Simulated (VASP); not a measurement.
Here is a VASP 6.6.1 calculation.

Contents of INCAR:

```
ALGO = Normal ; EDIFF = 1E-6
ENCUT = 600 ; GGA = PE
GGA_COMPAT = F ; ISIF = 2
ISMEAR = 0 ; ISPIN = 2
LASPH = T ; LCHARG = F
LDAU = T ; LDAUJ = 0 0
LDAUL = -1 2 ; LDAUPRINT = 1
LDAUTYPE = 2 ; LDAUU = 0 2.8
LMAXMIX = 4 ; LORBIT = 11
LREAL = F ; LWAVE = F
MAGMOM = 0 0 0 0 0 0 ; NBANDS = 37
NELM = 200 ; NUPDOWN = 0.0
PREC = Accurate ; SIGMA = 0.02
```

File KPOINTS:

```
k-points
0
Gamma
  5 5 8
```

Contents of POSCAR:

```
TiO2
1.0
    4.5900000000      0.0000000000      0.0000000000
    0.0000000000      4.5900000000      0.0000000000
    0.0000000000      0.0000000000      2.9600000000
O Ti
4 2
Direct
    0.3270000000      0.3270000000      0.0000000000
    0.1730000000      0.8270000000      0.5000000000
    0.6730000000      0.6730000000      0.0000000000
    0.8270000000      0.1730000000      0.5000000000
    0.0000000000      0.0000000000      0.0000000000
    0.5000000000      0.5000000000      0.5000000000
```

Potentials or basis: VASP PAW PBE potentials, release 64 (O, Ti_sv).

Launch:

```bash
$ cat potpaw_PBE.64/O/POTCAR potpaw_PBE.64/Ti_sv/POTCAR > POTCAR
$ mpirun -np 1 vasp_std > vasp.out
```

(1) Predict the largest force.

(2) Predict the pressure.

Results:

(1) 4.284 eV/Å.

(2) 26.1 GPa.

Caveat: the stress differs along the axes, from 21 to 36 GPa; the total moment is fixed, so each spin has its own Fermi level; forces of over 1 eV/Å act on the atoms, so gaps and moduli don't describe the material at rest.

The PBE+U single point behind this (6 atoms in its input) needed 5.5 min of wall time on one MPI rank of virtual AMD Turin. The host was shared with other jobs.
